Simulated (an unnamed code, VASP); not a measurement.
## Two plane-wave programs on B2AsH2

```xyz
5
Lattice="0.0000 2.7742 4.9687 1.5827 0.0000 4.9687 1.5827 2.7742 0.0000" Properties=species:S:1:pos:R:3 pbc="T T T"
B     2.3740    4.1613    7.4531
B     0.7913    1.3871    2.4844
H     1.5827    2.7742    2.9223
H     1.5827    2.7742    7.0152
As    0.0000    0.0000    0.0000
```

Change from the starting cell: species swapped into the SrFe2As2 type (Fmmm, No. 69).

Alike in both runs: functional PBE; k mesh 6 × 6 × 6; occupations gaussian, width 0.1 eV; no spin polarisation.

The unnamed code relaxed the structure, and its values are those at the end. VASP's run is a single point on that final structure, the one shown.

|  | VASP | unnamed code |
| --- | --- | --- |
| version | VASP 6.6.1 | unnamed code |
| potentials or method | VASP PAW PBE potentials, release 64 (B, H, As) | scalar-relativistic, plane waves, PAW |
| plane-wave cutoff (eV) | 520 | 420 |
| valence electrons in the cell | 13 | 23 |

VASP gave:

- gap on the k mesh at the Fermi level (eV): none
- pressure (GPa): -0.2
- rms of the force components (eV/Å): 0.004

**Question.** What did the unnamed code give for the same quantities?

**Answer.** gap on the k mesh at the Fermi level (eV): none; pressure (GPa): 0.0; rms of the force components (eV/Å): 0.004.

A gap of «none» marks a metal or a gap that the smearing closes. With one functional, cell and mesh, what is left measures potentials, basis and numerics. VASP's potentials hold 13 valence electrons a cell and the unnamed code's 23, so a difference there can come from the potentials and not from the codes.

The k mesh is coarse, so the values compare programs but aren't converged.

Run times:

- unnamed code: 147 s of wall time on 1 thread of an Intel Xeon at 2.5 GHz (Skylake/Cascade Lake), started by `dft run input.yaml --threads 1 --pin off --max-ram 2560MiB --backend cpu --events-out ev --progress --plain --runs-dir out`.

Each time is that of a single run on a shared host, so it is rough. The unnamed code's time covers its whole relaxation, of 22 steps. The unnamed code was a development build.
